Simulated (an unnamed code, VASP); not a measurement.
## BaTiO3: VASP beside the unnamed code

```
CELL_PARAMETERS angstrom
4.01923 0.00000 0.00000
0.00000 4.01923 0.00000
0.00000 0.00000 3.85851
ATOMIC_POSITIONS crystal
Ba 0.00000 0.00000 0.00000
Ti 0.50000 0.50000 0.50000
O 0.50000 0.50000 0.00000
O 0.50000 0.00000 0.50000
O 0.00000 0.50000 0.50000
```

Change from the starting cell: strain +0.000 along x and y, -0.040 along z, atoms carried along.

Alike in both runs: task single point; functional PBE; k mesh 8 × 8 × 8; occupations gaussian, width 0.05 eV; no spin polarisation.

|  | VASP | unnamed code |
| --- | --- | --- |
| version | VASP 6.6.1 | unnamed code |
| potentials or method | VASP PAW PBE potentials, release 64 (Ba_sv, Ti_sv, O_h) | scalar-relativistic, plane waves, PAW |
| plane-wave cutoff (eV) | 1340 | 420 |
| valence electrons in the cell | 40 | 40 |

```tsv
	VASP	unnamed code	unnamed code less VASP
gap on the k mesh at the Fermi level (eV)	1.71	1.78	+0.064
least direct gap on the mesh (eV)	1.83	1.86	+0.030
pressure (GPa)	9.6	7.7	-1.83
traceless stress, the component that is largest in VASP (GPa)	6.42	6.25	-0.168
```

The functional is the same, so the differences come from potentials, cutoffs and numerics.

Neither program's run includes spin-orbit coupling.

Time and hardware:

- unnamed code: 4.5 s of wall time on 2 threads of an Intel Xeon Platinum 8259CL (Skylake/Cascade Lake), started by `dft run input.yaml --threads 2 --pin off --max-ram 5120MiB --backend cpu --events-out ev --progress --plain --runs-dir out`.

Each time is that of a single run on a host shared with other jobs, which can slow it. A time includes anything else that the run computed. The unnamed code was a development build.
